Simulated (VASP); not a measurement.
# Ge (Pm-3m) in VASP: single point with r2SCAN0

Aim: the single point of Ge with r2SCAN0.

Everything below comes from runs of VASP 6.6.1. Logs are shortened: lines on timing, memory, paths and dates and some standing lists are left out, and cuts for length are marked.

## Step 1: The cell of the first run

The structure is cubic, space group Pm-3m (No. 221). The conventional cell has a = 2.710 Å, b = 2.710 Å, c = 2.710 Å, α = 90.00°, β = 90.00°, γ = 90.00°. Ge (site symmetry m-3m) has 6 Ge at 2.71 Å within 3.6 Å.

This isn't the form of Ge at room conditions, which is diamond.

## Step 2: Single point, r2SCAN0

POSCAR reads:

```
Ge
1.0
    2.7104700000      0.0000000000      0.0000000000
    0.0000000000      2.7104700000      0.0000000000
    0.0000000000      0.0000000000      2.7104700000
Ge
1
Direct
    0.0000000000      0.0000000000      0.0000000000
```

INCAR.step1 reads:

```
SYSTEM = Ge
ALGO = Normal
EDIFF = 1E-5
ENCUT = 450
GGA = PE
GGA_COMPAT = .FALSE.
ISIF = 2
ISMEAR = -1
LASPH = .TRUE.
LCHARG = .FALSE.
LREAL = .FALSE.
LWAVE = .TRUE.
NBANDS = 13
NELM = 120
PREC = Accurate
SIGMA = 0.05
```

INCAR.step2 reads:

```
SYSTEM = Ge
AEXX = 0.25
ALGO = Normal
EDIFF = 1E-6
ENCUT = 450
GGA_COMPAT = .FALSE.
ISIF = 2
ISMEAR = -1
ISTART = 1
LASPH = .TRUE.
LCHARG = .FALSE.
LHFCALC = .TRUE.
LMIXTAU = .TRUE.
LREAL = .FALSE.
LWAVE = .FALSE.
METAGGA = R2SCAN
NBANDS = 13
NELM = 120
PREC = Accurate
PRECFOCK = Normal
SIGMA = 0.05
```

KPOINTS reads:

```
k-points
0
G
  5 5 5
  0 0 0
```

Potentials or basis: VASP PAW PBE potentials, release 64 (Ge_d).

Run with:

```bash
> cat potpaw_PBE.64/Ge_d/POTCAR > POTCAR
> cp INCAR.step1 INCAR
> mpirun -np 1 vasp_std > vasp.out
> cp INCAR.step2 INCAR
> mpirun -np 1 vasp_std > vasp.out
```

OUTCAR:

```text
SYSTEM = Ge
   AEXX = 0.25
   EDIFF = 1E-6
   ENCUT = 450
   ISIF = 2
   ISMEAR = -1
   ISTART = 1
   LASPH = .TRUE.
   LHFCALC = .TRUE.
   LREAL = .FALSE.
   METAGGA = R2SCAN
   NELM = 120
   PREC = Accurate
   PRECFOCK = Normal

 ion  position               nearest neighbor table
   1  0.000  0.000  0.000-

  LATTYP: Found a simple cubic cell.
 ALAT       =     2.7104700000

  Lattice vectors:

 A1 = (   2.7104700000,   0.0000000000,   0.0000000000)
 A2 = (   0.0000000000,   2.7104700000,   0.0000000000)
 A3 = (   0.0000000000,   0.0000000000,   2.7104700000)

Analysis of symmetry for initial positions (statically):
=====================================================================
 Subroutine PRICEL returns:
 Original cell was already a primitive cell.

 Routine SETGRP: Setting up the symmetry group for a
 simple cubic supercell.

 Subroutine GETGRP returns: Found 48 space group operations
 (whereof 48 operations were pure point group operations)
 out of a pool of 48 trial point group operations.

The static configuration has the point symmetry O_h .

Analysis of symmetry for dynamics (positions and initial velocities):
=====================================================================
 Subroutine PRICEL returns:
 Original cell was already a primitive cell.

 Routine SETGRP: Setting up the symmetry group for a
 simple cubic supercell.

 Subroutine GETGRP returns: Found 48 space group operations
 (whereof 48 operations were pure point group operations)
 out of a pool of 48 trial point group operations.

The dynamic configuration has the point symmetry O_h .

 Subroutine INISYM returns: Found 48 space group operations
 (whereof 48 operations are pure point group operations),
 and found     1 'primitive' translations

----------------------------------------------------------------------------------------

                                     Primitive cell

  volume of cell :      19.9129

  direct lattice vectors                    reciprocal lattice vectors
     2.710470000  0.000000000  0.000000000     0.368939704  0.000000000  0.000000000
     0.000000000  2.710470000  0.000000000     0.000000000  0.368939704  0.000000000
     0.000000000  0.000000000  2.710470000     0.000000000  0.000000000  0.368939704

  length of vectors
     2.710470000  2.710470000  2.710470000     0.368939704  0.368939704  0.368939704

  position of ions in fractional coordinates (direct lattice)
     0.000000000  0.000000000  0.000000000

  ion indices of the primitive-cell ions
   primitive index   ion index
                 1           1

----------------------------------------------------------------------------------------

 KPOINTS: k-points

Automatic generation of k-mesh.
 Grid dimensions read from file:
 generate k-points for:    5    5    5

 Generating k-lattice:

  Cartesian coordinates                     Fractional coordinates (reciprocal lattice)
     0.073787941  0.000000000  0.000000000     0.200000000  0.000000000  0.000000000
     0.000000000  0.073787941  0.000000000     0.000000000  0.200000000  0.000000000
     0.000000000  0.000000000  0.073787941     0.000000000  0.000000000  0.200000000

  Length of vectors
     0.073787941  0.073787941  0.073787941

  Shift w.r.t. Gamma in fractional coordinates (k-lattice)
     0.000000000  0.000000000  0.000000000

 Subroutine IBZKPT returns following result:
 ===========================================

 Found     10 irreducible k-points:

 Following reciprocal coordinates:
            Coordinates               Weight
  0.000000  0.000000  0.000000      1.000000
  0.200000  0.000000  0.000000      6.000000
  0.400000  0.000000  0.000000      6.000000
  0.200000  0.200000  0.000000     12.000000
  0.400000  0.200000  0.000000     24.000000
  0.400000  0.400000  0.000000     12.000000
  0.200000  0.200000  0.200000      8.000000
  0.400000  0.200000  0.200000     24.000000
  0.400000  0.400000  0.200000     24.000000
  0.400000  0.400000  0.400000      8.000000
   k-points           NKPTS =     10   k-points in BZ     NKDIM =    125   number of bands    NBANDS=     13
   number of dos      NEDOS =    301   number of ions     NIONS =      1
   total plane-waves  NPLWV =   8000
   dimension x,y,z NGX =    20 NGY =   20 NGZ =   20
   dimension x,y,z NGXF=    40 NGYF=   40 NGZF=   40
   ions per type =               1
   NGX,Y,Z   is equivalent  to a cutoff of  12.27, 12.27, 12.27 a.u.
   NGXF,Y,Z  is equivalent  to a cutoff of  24.53, 24.53, 24.53 a.u.
 SYSTEM =  Ge
   PREC   = accura    normal or accurate (medium, high low for compatibility)
   ISTART =      1    job   : 0-new  1-cont  2-samecut
   ICHARG =      0    charge: 1-file 2-atom 10-const
   ISPIN  =      1    spin polarized calculation?
   LNONCOLLINEAR =      F non collinear calculations
   LSORBIT =      F    spin-orbit coupling
   LASPH  =      T    aspherical Exc in radial PAW
   ENCUT  =  450.0 eV  33.07 Ry    5.75 a.u.   4.69  4.69  4.69*2*pi/ulx,y,z
   NELM   =    120;   NELMIN=  2; NELMDL=  0     # of ELM steps
   EDIFF  = 0.1E-05   stopping-criterion for ELM
   LREAL  =      F    real-space projection
   EDIFFG = 0.1E-04   stopping-criterion for IOM
   NSW    =      0    number of steps for IOM
   IBRION =     -1    ionic relax: 0-MD 1-quasi-New 2-CG
   NFREE  =      0    steps in history (QN), initial steepest desc. (CG)
   ISIF   =      2    stress and relaxation
   ISYM   =      3    0-nonsym 1-usesym 2-fastsym
   POTIM  = 0.5000    time-step for ionic-motion
   TEBEG  =    0.0;   TEEND  =   0.0 temperature during run
   PSTRESS=    0.0 pullay stress
   NELECT =      14.0000    total number of electrons
   NUPDOWN=      -1.0000    fix difference up-down
   EMIN   =  10.00;   EMAX   =-10.00  energy-range for DOS
   EFERMI =   0.00;   METHOD = LEGACY
   ISMEAR =    -1;   SIGMA  =   0.05  broadening in eV -4-tet -1-fermi 0-gaus
   EFERMI_NEDOS =   21; number of points for ismear=-14 and -15
   IALGO  =     38    algorithm
   IMIX   =      1    mixing-type and parameters
     AMIX     =   0.40;   BMIX     =  1.00
     AMIX_MAG =   1.60;   BMIX_MAG =  1.00
  volume/ion in A,a.u.               =      19.91       134.38
  Fermi-wavevector in a.u.,A,eV,Ry     =   1.455703  2.750881 28.831731  2.119072
  Thomas-Fermi vector in A             =   2.572707
   LORBIT       =      0    0 simple, 1 ext, 2 COOP (PROOUT), +10 PAW based schemes
   METAGGA = R2SCAN    functional components
   LHFCALC =     T    Hartree Fock is set to
   PRECFOCK=normal    Normal, Fast or Accurate (Low or Medium for compatibility)
   ENCUT4O =  -1.0   cutoff for four orbital integrals eV
   NKREDX  =     1    reduce k-point grid by
   NKREDY  =     1    reduce k-point grid by
   NKREDZ  =     1    reduce k-point grid by
   AEXX    =    0.2500 exact exchange contribution
   HFSCREEN=    0.0000 screening length (either q_TF or 0.3 A-1)
   HFSCREENC=   0.0000 screening length for correlation (either q_TF or 0.3 A-1)
   ENCUTFOCK=  -1.0 apply spherical cutoff to Coloumb kernel
   IVDW    =     0    specifies the selected vdW correction
   LEPSILON=     F    determine dielectric tensor
   LRPA    =     F    only Hartree local field effects (RPA)
 non-spin polarized calculation
  energy-cutoff  :      450.00
  volume of cell :       19.91
 maximum number of plane-waves:       441
 NGX is ok and might be reduce to    20

 number of electron      13.9999968 magnetization

 Free energy of the ion-electron system (eV)
  ---------------------------------------------------
  ext. energy  EPLUGINS =         0.00000000
  ---------------------------------------------------
  free energy    TOTEN  =       -12.73005080 eV

  energy without entropy =      -12.72672526  energy(sigma->0) =      -12.72838803

 E-fermi :   4.8456     XC(G=0):  -9.2660

 val. band max:        4.6888507625   @ k =   0.4000   0.4000   0.2000
 cond. band min:       6.4519091999   @ k =   0.4000   0.4000   0.4000
 fundamental gap:      1.7630584374
 Fermi energy:         4.8456254739

 k-point     1 :       0.0000    0.0000    0.0000
  band No.  band energies     occupation
      1     -23.2420      2.00000
      2     -23.2420      2.00000
      3     -22.9854      2.00000
      4     -22.9854      2.00000
      5     -22.9854      2.00000
      6      -9.4021      2.00000
      7      13.7998      0.00000
      8      13.7998      0.00000
      9      13.7998      0.00000
     10      17.2506      0.00000
     11      17.2506      0.00000
     12      20.2794      0.00000
     13      36.8849      0.00000

 k-point     2 :       0.2000    0.0000    0.0000
  band No.  band energies     occupation
      1     -23.2371      2.00000
      2     -23.1745      2.00000
      3     -23.0086      2.00000
      4     -23.0086      2.00000
      5     -22.9838      2.00000
      6      -8.5097      2.00000
      7       7.4194      0.00000
      8      14.5986      0.00000
      9      14.5986      0.00000
     10      17.9946      0.00000
     11      19.9336      0.00000
     12      25.6838      0.00000
     13      29.9857      0.00000

 k-point     3 :       0.4000    0.0000    0.0000
  band No.  band energies     occupation
      1     -23.2292      2.00000
      2     -23.0657      2.00000
      3     -23.0459      2.00000
      4     -23.0459      2.00000
      5     -22.9806      2.00000
      6      -6.0075      2.00000
      7       0.2946      2.00000
      8      16.4788      0.00000
      9      16.4788      0.00000
     10      19.9962      0.00000
     11      22.1046      0.00000
     12      24.8420      0.00000
     13      24.8420      0.00000
[... 81 lines left out ...]
 k-point     9 :       0.4000    0.4000    0.2000
  band No.  band energies     occupation
      1     -23.1250      2.00000
      2     -23.0707      2.00000
      3     -23.0686      2.00000
      4     -23.0665      2.00000
      5     -22.9475      2.00000
      6      -1.6718      2.00000
      7       3.7340      2.00000
      8       4.6889      1.91667
      9      12.5343      0.00000
     10      13.8479      0.00000
     11      20.2117      0.00000
     12      20.3924      0.00000
     13      26.0909      0.00000

 k-point    10 :       0.4000    0.4000    0.4000
  band No.  band energies     occupation
      1     -23.1188      2.00000
      2     -23.1172      2.00000
      3     -23.1172      2.00000
      4     -22.9442      2.00000
      5     -22.9442      2.00000
      6       0.9908      2.00000
      7       6.4519      0.00000
      8       6.4519      0.00000
      9       8.7296      0.00000
     10      14.4762      0.00000
     11      15.1400      0.00000
     12      15.1400      0.00000
     13      20.6119      0.00000

------------------------ aborting loop because EDIFF is reached ----------------------------------------

  FORCE on cell =-STRESS in cart. coord.  units (eV):
  Direction    XX          YY          ZZ          XY          YZ          ZX
  --------------------------------------------------------------------------------------
  -------------------------------------------------------------------------------------
  Total       -0.3652189     -0.3652189     -0.3652189     -0.0000000      0.0000000     -0.0000000
  in kB      -29.3852952    -29.3852952    -29.3852952     -0.0000000      0.0000000     -0.0000000
  external PRESSURE =     -29.3852952 kB  Pullay stress =       0.0000000 kB

 VOLUME and BASIS-vectors are now :
 -----------------------------------------------------------------------------
  energy-cutoff  :      450.00
  volume of cell :       19.91
      direct lattice vectors                 reciprocal lattice vectors
     2.710470000  0.000000000  0.000000000     0.368939704  0.000000000  0.000000000
     0.000000000  2.710470000  0.000000000     0.000000000  0.368939704  0.000000000
     0.000000000  0.000000000  2.710470000     0.000000000  0.000000000  0.368939704

 POSITION                                       TOTAL-FORCE (eV/Angst)
 -----------------------------------------------------------------------------------
      0.00000      0.00000      0.00000         0.000000      0.000000      0.000000
 -----------------------------------------------------------------------------------
    total drift:                               -0.000000     -0.000000     -0.000000

  FREE ENERGIE OF THE ION-ELECTRON SYSTEM (eV)
  ---------------------------------------------------
  free  energy   TOTEN  =       -12.7300508024 eV

  energy  without entropy=      -12.7267252622  energy(sigma->0) =      -12.72838803
```

Run time: 3.7 min. Hardware: 1 thread of Intel Xeon (Emerald Rapids), shared host; peak memory 0.13 GiB.

Results:

```
Free energy            : -12.7301 eV
Pressure               : -2.9 GPa
Band gap on the k mesh : zero (bands 7 and 8 overlap by 10.00 eV)
```

Caveat: the k points lie up to 0.46 Å⁻¹ apart, too coarse for converged energies and pressures of a metal; the PAW data sets were made with another functional, which shifts forces and pressure a little.

The gap in the log of VASP goes by the Fermi energy; the results here count the filled bands.